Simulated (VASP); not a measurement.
# B (Im-3m) in VASP: notebook, part 2 of 2

VASP 6.6.1. Earlier steps stand in the parts before.

### 4 Electric field gradients, PBE (5.90 Å³/atom)

This run uses another cell than the first one, of 5.90 Å³/atom.

INCAR

```
SYSTEM = B
PREC = Accurate ; ENCUT = 420
EDIFF = 1E-8 ; ISMEAR = -1
SIGMA = 0.08 ; LREAL = .FALSE.
LASPH = .TRUE. ; NELM = 120
ALGO = Normal ; ISIF = 2
LWAVE = .FALSE. ; LCHARG = .FALSE.
GGA = PE ; LEFG = .TRUE.
NBANDS = 8 ; GGA_COMPAT = .FALSE.
```

KPOINTS

```
Automatic mesh
0
G
  18 18 18
  0 0 0
```

POSCAR

```
B
1.0
   -1.1382066809      1.1382066809      1.1382066809
    1.1382066809     -1.1382066809      1.1382066809
    1.1382066809      1.1382066809     -1.1382066809
B
1
Direct
    0.0000000000      0.0000000000      0.0000000000
```

Potentials or basis: VASP PAW PBE potentials, release 64 (B).

Run with:

```bash
> cat potpaw_PBE.64/B/POTCAR > POTCAR
> mpirun -np 1 vasp_std > vasp.out
```

OUTCAR:

```text
SYSTEM = B
   PREC = Accurate
   ENCUT = 420
   EDIFF = 1E-8
   ISMEAR = -1
   LREAL = .FALSE.
   LASPH = .TRUE.
   NELM = 120
   ISIF = 2
   GGA = PE

 ion  position               nearest neighbor table
   1  0.000  0.000  0.000-

  LATTYP: Found a body centered cubic cell.
 ALAT       =     2.2764133618

  Lattice vectors:

 A1 = (  -1.1382066809,   1.1382066809,   1.1382066809)
 A2 = (   1.1382066809,  -1.1382066809,   1.1382066809)
 A3 = (   1.1382066809,   1.1382066809,  -1.1382066809)

Analysis of symmetry for initial positions (statically):
=====================================================================
 Subroutine PRICEL returns:
 Original cell was already a primitive cell.

 Routine SETGRP: Setting up the symmetry group for a
 body centered cubic supercell.

[... 445 lines left out ...]
  external PRESSURE =     103.4215938 kB  Pullay stress =       0.0000000 kB

 VOLUME and BASIS-vectors are now :
 -----------------------------------------------------------------------------
  energy-cutoff  :      420.00
  volume of cell :        5.90
      direct lattice vectors                 reciprocal lattice vectors
    -1.138206681  1.138206681  1.138206681     0.000000000  0.439287529  0.439287529
     1.138206681 -1.138206681  1.138206681     0.439287529  0.000000000  0.439287529
     1.138206681  1.138206681 -1.138206681     0.439287529  0.439287529  0.000000000

 POSITION                                       TOTAL-FORCE (eV/Angst)
 -----------------------------------------------------------------------------------
      0.00000      0.00000      0.00000        -0.000000      0.000000     -0.000000
 -----------------------------------------------------------------------------------
    total drift:                               -0.000000      0.000000      0.000000

  FREE ENERGIE OF THE ION-ELECTRON SYSTEM (eV)
  ---------------------------------------------------
  free  energy   TOTEN  =        -4.9861408166 eV

  energy  without entropy=       -4.9816995207  energy(sigma->0) =       -4.98392017

 Electric field gradients (V/A^2)
---------------------------------------------------------------------
 ion       V_xx      V_yy      V_zz      V_xy      V_xz      V_yz
---------------------------------------------------------------------
   1      -0.000    -0.000     0.000    -0.000    -0.000    -0.000
---------------------------------------------------------------------

 Electric field gradients after diagonalization (V/A^2)
 (convention: |V_zz| > |V_xx| > |V_yy|)
----------------------------------------------------------------------
 ion       V_xx      V_yy      V_zz     asymmetry (V_yy - V_xx)/ V_zz
----------------------------------------------------------------------
   1       0.000     0.000    -0.000       0.000
----------------------------------------------------------------------

           NMR quadrupolar parameters

 Cq : quadrupolar parameter    Cq=e*Q*V_zz/h
 eta: asymmetry parameters     (V_yy - V_xx)/ V_zz
 Q  : nuclear electric quadrupole moment in mb (millibarn)
----------------------------------------------------------------------
 ion       Cq(MHz)       eta       Q (mb)
----------------------------------------------------------------------
   1      -0.000       0.000       1.000
----------------------------------------------------------------------
```

OSZICAR:

```text
N       E                     dE             d eps       ncg     rms          rms(c)
DAV:   1    -0.363175137070E+01   -0.36318E+01   -0.13382E+03  3544   0.249E+02
DAV:   2    -0.499306745292E+01   -0.13613E+01   -0.12945E+01  4048   0.274E+01
DAV:   3    -0.499435887540E+01   -0.12914E-02   -0.12914E-02  3552   0.793E-01
DAV:   4    -0.499435890832E+01   -0.32916E-07   -0.32841E-07  4320   0.400E-03
DAV:   5    -0.499435890885E+01   -0.53433E-09   -0.13220E-11  3592   0.157E-05    0.159E+00
DAV:   6    -0.498903451285E+01    0.53244E-02   -0.12598E-04  3464   0.883E-02    0.952E-01
DAV:   7    -0.498613993599E+01    0.28946E-02   -0.31960E-04  3320   0.155E-01    0.273E-02
DAV:   8    -0.498614093527E+01   -0.99928E-06   -0.30520E-07  3728   0.481E-03    0.645E-03
DAV:   9    -0.498614082367E+01    0.11160E-06   -0.11600E-07  3816   0.314E-03    0.275E-04
DAV:  10    -0.498614081659E+01    0.70733E-08   -0.57260E-10  2192   0.180E-04
   1 F= -.49861408E+01 E0= -.49839202E+01  d E =-.444130E-02
```

stdout:

```text
POSCAR found type information on POSCAR B
 POSCAR found :  1 types and       1 ions
 scaLAPACK will be used
 LDA part: xc-table for (Slater+PW92), standard interpolation
 POSCAR, INCAR and KPOINTS ok, starting setup
 FFT: planning ... GRIDC
 FFT: planning ... GRID_SOFT
 FFT: planning ... GRID
 WAVECAR not read
 entering main loop
ion   1
```

Run time: 2.6 s. Hardware: 1 thread of Intel Xeon 8481C, shared host; peak memory 0.11 GiB.

Results:

```yaml
Free_energy: -4.9861 eV
Pressure: 10.3 GPa
Band_gap_on_the_k_mesh: zero (an odd number of electrons rules out a gap without spin polarisation)
Largest_electric_field_gradient_by_atom: under 0.05 V/Å² on every atom
```

Levels at points of the mesh, in eV from the Fermi level:
| k point | band 1 | band 2 | band 3 | band 4 |
| --- | --- | --- | --- | --- |
| (0.00, 0.00, 0.00) | -19.14 | 16.10 | 16.10 | 16.10 |
| (0.50, 0.00, 0.00) | -9.51 | -4.64 | 9.00 | 13.04 |
| (0.50, 0.50, 0.50) | 0.38 | 0.38 | 0.38 | 10.29 |

Caveat: the cell stands under pressure; an odd number of electrons without spin polarisation forces a metal; a magnetic or distorted state may lie lower.

### 5 The runs side by side

| spin | cell | smearing | gap on the mesh (eV) | pressure (GPa) |
| --- | --- | --- | --- | --- |
| off | a = 2.025 Å, angles 109.5°, 1 atom | fermi-dirac 0.08 eV | none | -8.2 |
| non-collinear, zero start, SOC | a = 1.998 Å, angles 109.5°, 1 atom | gaussian 0.05 eV | - | -0.2 |
| off | a = 1.971 Å, angles 109.5°, 1 atom | fermi-dirac 0.08 eV | none | 10.3 |

Alike in all rows: task electric field gradients; level PBE; potentials or basis VASP PAW PBE potentials, release 64 (B); k mesh 18 × 18 × 18; cutoff (eV) 420.

Caveats: an odd number of electrons without spin polarisation forces a metal (at least some runs); a magnetic or distorted state may lie lower (at least some runs); the cell stands under tension (at least some runs); the cell stands under pressure (at least some runs).

Total energies depend on the potentials used, so only differences within one code and one set of settings carry meaning.
